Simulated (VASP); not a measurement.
Set up this calculation in VASP 6.6.1, as the native input.

```
Task                   : single point
Functional             : LDA
Potentials or basis    : VASP PAW LDA potentials, release 64 (Si, O)
Cutoff                 : 520 eV
k mesh                 : 6 × 6 × 6
Occupations            : gaussian, width 0.02 eV
Spin                   : no spin polarisation
Dipole correction      : no
Further INCAR settings : ALGO = Normal; EDIFF = 1e-06; NBANDS = 44
```

The structure of SiO2 lies in POSCAR:

```
SiO2
1.0
   -4.4553296906      4.4553296906      2.6073622167
    4.4553296906     -4.4553296906      2.6073622167
    4.3729943432      4.5376650381     -2.5591776627
Si O
4 8
Direct
    0.1746974117      0.1811920549      0.3537962046
    0.8262951158      0.1800806827      0.0064938298
    0.1737048842      0.8199193173     -0.0064938298
    0.8253025883      0.8188079451      0.6462037954
    0.5000000000      0.5000000000      0.5000000000
    0.0000000000      0.5000000000      0.0000000000
    0.5000000000      0.0000000000      0.0000000000
    0.0000000000      0.0000000000      0.5000000000
    0.0007446133      0.2229465527      0.2221868866
    0.8040521357     -0.0009792661      0.8050385579
    0.1959478643      0.0009792661      0.1949614421
   -0.0007446133      0.7770534473      0.7778131134
```

These files were run (other wordings do the same):

INCAR

```
SYSTEM = SiO2
ALGO = Normal ; EDIFF = 1E-6
ENCUT = 520 ; ISIF = 2
ISMEAR = 0 ; LASPH = .True.
LCHARG = .False. ; LREAL = .False.
LWAVE = .False. ; NBANDS = 44
NELM = 100 ; PREC = Accurate
SIGMA = 0.02
```

KPOINTS

```
k-points
0
Gamma
  6 6 6
  0 0 0
```

Potentials or basis: VASP PAW LDA potentials, release 64 (Si, O).

Run with:

```console
$ cat potpaw_LDA.64/Si/POTCAR potpaw_LDA.64/O/POTCAR > POTCAR
$ mpirun -np 1 vasp_std > vasp.out
```

It gave:

```
Pressure               : 0.1 GPa
Largest force          : 0.033 eV/Å
Band gap on the k mesh : 5.33 eV (least direct gap 5.33 eV)
```

Wall time 31 min on 1 thread of Oxide Virtual Turin-like Processor (shared host), peak memory 0.74 GiB.
